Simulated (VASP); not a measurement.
# Ca9Mg7O16 (P1) in VASP: further runs, part 2 of 2

VASP 6.6.1.

## Step 3: Single point, HSE06

This run uses another cell than the first one, of 11.83 Å³/atom.

Contents of POSCAR:

```
Ca9Mg7O16
1.0
    9.1143920000      0.0000000000      0.0000000000
    0.0000000000      9.1143920000      0.0000000000
    0.0000000000      0.0000000000      9.1143920000
O Mg Ca
32 14 18
Direct
    0.2522510000      0.0000150000      0.0161370000
    0.2496760000      0.0026790000      0.4838150000
    0.2597720000      0.4994700000      0.0167600000
    0.2506310000      0.4967140000      0.4847950000
    0.7462690000      0.0009740000      0.0151320000
    0.7491260000      0.0101050000      0.4832290000
    0.7385410000      0.4980530000      0.0155520000
    0.7477010000      0.4888820000      0.4843890000
    0.9995710000      0.2392550000      0.9832050000
    0.0024130000      0.2484030000      0.5151600000
    0.0009800000      0.7604850000      0.9844080000
    0.0101640000      0.7513280000      0.5155680000
    0.4990220000      0.2467240000      0.9838130000
    0.4964520000      0.2493510000      0.5161370000
    0.4980570000      0.7527100000      0.9848200000
    0.4889380000      0.7498990000      0.5167310000
    0.9992780000      0.0000630000      0.2352740000
    0.9996020000      0.9996670000      0.7620960000
    0.9988980000      0.4996670000      0.2471860000
    0.9993600000      0.5000840000      0.7527770000
    0.4993380000      0.9999090000      0.2355400000
    0.4991130000      0.9996230000      0.7644150000
    0.4993660000      0.4994250000      0.2378580000
    0.4989650000      0.4997110000      0.7646850000
    0.2495390000      0.2498280000      0.2644190000
    0.2493030000      0.2495060000      0.7355360000
    0.2497140000      0.7496980000      0.2646820000
    0.2492530000      0.7499730000      0.7378580000
    0.7490630000      0.2497910000      0.2620980000
    0.7494200000      0.2493200000      0.7352790000
    0.7493210000      0.7495160000      0.2527780000
    0.7495960000      0.7497120000      0.7471820000
    0.0000250000      0.0000130000      0.9997670000
    0.4989750000      0.0000820000      0.9999790000
    0.4990160000      0.4990610000      0.0001910000
    0.2497190000      0.2492590000      0.4999770000
    0.2496970000      0.7502350000      0.5001950000
    0.7486990000      0.2493230000      0.4997660000
    0.2503600000      0.0006630000      0.2499790000
    0.2532390000      0.4988310000      0.2529770000
    0.7485320000      0.0034690000      0.2469790000
    0.7453260000      0.4955420000      0.2499790000
    0.0001200000      0.2457980000      0.7469780000
    0.0034380000      0.7537330000      0.7499790000
    0.4982940000      0.2487170000      0.7499810000
    0.4955160000      0.7505420000      0.7529780000
    0.0012970000      0.0015750000      0.4993170000
    0.9994220000      0.4995990000      0.9999790000
    0.0012450000      0.4977740000      0.4999850000
    0.4975290000      0.0014900000      0.4999740000
    0.4974540000      0.4977240000      0.5006400000
    0.2511820000      0.2478500000      0.9999760000
    0.2512760000      0.7516130000      0.0006260000
    0.7474180000      0.2477540000      0.9993340000
    0.7474520000      0.7515810000      0.9999820000
    0.7492740000      0.7497600000      0.4999800000
    0.2497000000      0.0000650000      0.7499660000
    0.2508680000      0.4994370000      0.7469870000
    0.7490590000      0.0012320000      0.7530000000
    0.7474170000      0.4977820000      0.7499600000
    0.9996010000      0.2481480000      0.2529780000
    0.0012570000      0.7516110000      0.2499970000
    0.4989770000      0.2493230000      0.2499780000
    0.4978060000      0.7499570000      0.2469650000
```

Contents of INCAR.step1:

```
SYSTEM = Ca9Mg7O16
  ALGO = Normal
  EDIFF = 1E-5
  ENCUT = 520
  GGA = PE
  ISIF = 2
  ISMEAR = -1
  LASPH = .True.
  LCHARG = .False.
  LREAL = Auto
  LUSENCCL = .False.
  LWAVE = .True.
  NBANDS = 238
  NELM = 100
  PREC = Accurate
  SIGMA = 0.05
```

Contents of INCAR.step2:

```
SYSTEM = Ca9Mg7O16
  ALGO = Normal
  EDIFF = 1E-7
  ENCUT = 520
  GGA = PE
  HFSCREEN = 0.2079
  ISIF = 2
  ISMEAR = -1
  ISTART = 1
  LASPH = .True.
  LCHARG = .False.
  LHFCALC = .True.
  LREAL = Auto
  LUSENCCL = .False.
  LWAVE = .False.
  NBANDS = 238
  NELM = 100
  PREC = Accurate
  PRECFOCK = Fast
  SIGMA = 0.05
```

Contents of KPOINTS:

```
k-points
0
Gamma
  1 1 1
  0 0 0
```

Potentials or basis: VASP PAW PBE potentials, release 64 (O, Mg, Ca_sv).

Command:

```sh
cat potpaw_PBE.64/O/POTCAR potpaw_PBE.64/Mg/POTCAR potpaw_PBE.64/Ca_sv/POTCAR > POTCAR
cp INCAR.step1 INCAR
mpirun -np 1 vasp_gam > vasp.out
cp INCAR.step2 INCAR
mpirun -np 1 vasp_gam > vasp.out
```

Run time: 17 min. Hardware: 1 × NVIDIA H100 80GB with 1 thread of AMD EPYC 7R13 (Zen 3), shared host; peak memory 1.6 GiB.

The run converged. Its results:

```yaml
Free_energy: -458.2787 eV
Pressure: 2.0 GPa
Largest_force: 0.224 eV/Å
Band_gap_on_the_k_mesh: 5.82 eV
```

Forces on the atoms (eV/Å):
```
O    0.013 -0.001  0.183
O    0.000  0.007 -0.182
O    0.119 -0.001  0.187
O   -0.002 -0.009 -0.183
O   -0.008 -0.002  0.188
O   -0.001  0.123 -0.183
O   -0.120  0.004  0.184
O    0.003 -0.121 -0.182
O    0.001 -0.118 -0.183
O    0.010  0.001  0.184
O   -0.001  0.124 -0.187
O    0.120 -0.003  0.182
O    0.002 -0.010 -0.182
O   -0.007  0.001  0.182
O    0.006  0.015 -0.187
O   -0.126  0.000  0.182
O   -0.005 -0.004 -0.168
O   -0.004 -0.009  0.153
O   -0.013  0.011 -0.053
O   -0.012  0.013  0.052
O    0.011 -0.004 -0.156
O    0.008 -0.007  0.157
O    0.011  0.006 -0.154
O    0.005  0.008  0.170
O   -0.004  0.008  0.157
O   -0.012  0.001 -0.159
O   -0.006 -0.011  0.172
O   -0.006 -0.006 -0.151
O    0.005  0.005  0.150
O    0.005  0.000 -0.174
O    0.007 -0.014  0.057
O    0.012 -0.010 -0.056
Mg   0.000  0.001  0.006
Mg   0.001  0.001  0.000
Mg   0.001  0.000 -0.006
Mg   0.001  0.001  0.000
Mg   0.000  0.002 -0.006
Mg  -0.003  0.000  0.006
Mg   0.003  0.002  0.000
Mg   0.022 -0.002  0.026
Mg  -0.003  0.019 -0.026
Mg  -0.022 -0.019  0.000
Mg   0.003 -0.022 -0.026
Mg   0.019  0.021  0.000
Mg  -0.002 -0.005  0.000
Mg  -0.019  0.002  0.026
Ca  -0.012 -0.006  0.004
Ca   0.002 -0.001  0.000
Ca  -0.006  0.006  0.000
Ca   0.008 -0.009  0.000
Ca   0.006  0.012 -0.004
Ca  -0.011  0.011  0.000
Ca  -0.011 -0.008 -0.003
Ca   0.009  0.010  0.002
Ca   0.005 -0.006  0.000
Ca  -0.003  0.001  0.000
Ca   0.001  0.001  0.000
Ca   0.013 -0.003 -0.010
Ca  -0.001  0.012  0.008
Ca  -0.012 -0.014  0.002
Ca   0.002 -0.014  0.010
Ca   0.013  0.011 -0.002
Ca  -0.002 -0.002  0.000
Ca  -0.013  0.001 -0.008
```

Stress tensor (GPa, compression positive):
```
 3.54  0.04  0.00
 0.04  3.54  0.00
 0.00  0.00 -1.06
```

Levels at points of the mesh, in eV from the valence-band top:
```
           k point  band 196  band 197  band 198  band 199  band 200  band 201  band 202  band 203  band 204  band 205
(0.00, 0.00, 0.00)     -0.33     -0.33     -0.11      0.00      0.00      5.82      6.32      6.32      6.44      7.15
```

Caveat: the k points lie up to 0.69 Å⁻¹ apart; the PAW data sets were made with another functional, which shifts forces and pressure a little.
